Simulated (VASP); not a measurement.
Input of a VASP 6.6.1 run:

The input INCAR:

```
PREC = Accurate
ENCUT = 500
EDIFF = 1E-7
ISMEAR = 1
SIGMA = 0.1
LREAL = F
LASPH = T
NELM = 120
ALGO = Normal
ISIF = 3
LWAVE = F
LCHARG = F
IBRION = 2
NSW = 50
EDIFFG = -0.01
PSTRESS = 100.0
GGA_COMPAT = F
NELMIN = 4
```

KPOINTS

```
Automatic mesh
0
Gamma
  6 6 6
```

Contents of POSCAR:

```
CaZn3
1.0
    0.0000000000      3.3561460000      3.3561460000
    3.3561460000      0.0000000000      3.3561460000
    3.3561460000      3.3561460000      0.0000000000
Ca Zn
1 3
Direct
    0.5000000000      0.5000000000      0.5000000000
    0.0000000000      0.0000000000      0.0000000000
    0.2500000000      0.2500000000      0.2500000000
    0.7500000000      0.7500000000      0.7500000000
```

Potentials or basis: VASP PAW LDA potentials, release 64 (Ca_sv, Zn).

Command:

```bash
$ cat potpaw_LDA.64/Ca_sv/POTCAR potpaw_LDA.64/Zn/POTCAR > POTCAR
$ mpirun -np 1 vasp_std > vasp.out
```

Predict the relaxed cell.

a = 4.385 Å, b = 4.385 Å, c = 4.385 Å, α = 60.00°, β = 60.00°, γ = 60.00°.

Estimate the relaxed volume.

14.91 Å³/atom.

Predict the space group after relaxing (to 0.1 Å).

Fm-3m (No. 225).

What does it give for the band gap on the k mesh?

Zero (bands 23 and 24 overlap by 1.92 eV).

The path:
```
step  energy change (eV)  largest force (eV/Å)  pressure (GPa)  volume (Å³)
   1              0.0000                0.0000           -6.35        75.61
   2              0.2749                0.0000           17.07        56.41
   3              0.0044                0.0000           10.05        59.64
```

Caveat: the cell is relaxed towards a set pressure, so the run minimises the enthalpy, not the energy; the volume moved by over 15 % at a fixed basis, so the end points are rough.

Timing: the LDA cell relaxation behind this (4 atoms in its input) took 98 s of wall time on one MPI rank of Intel Xeon 8481C. The host was shared, so the time is rough.
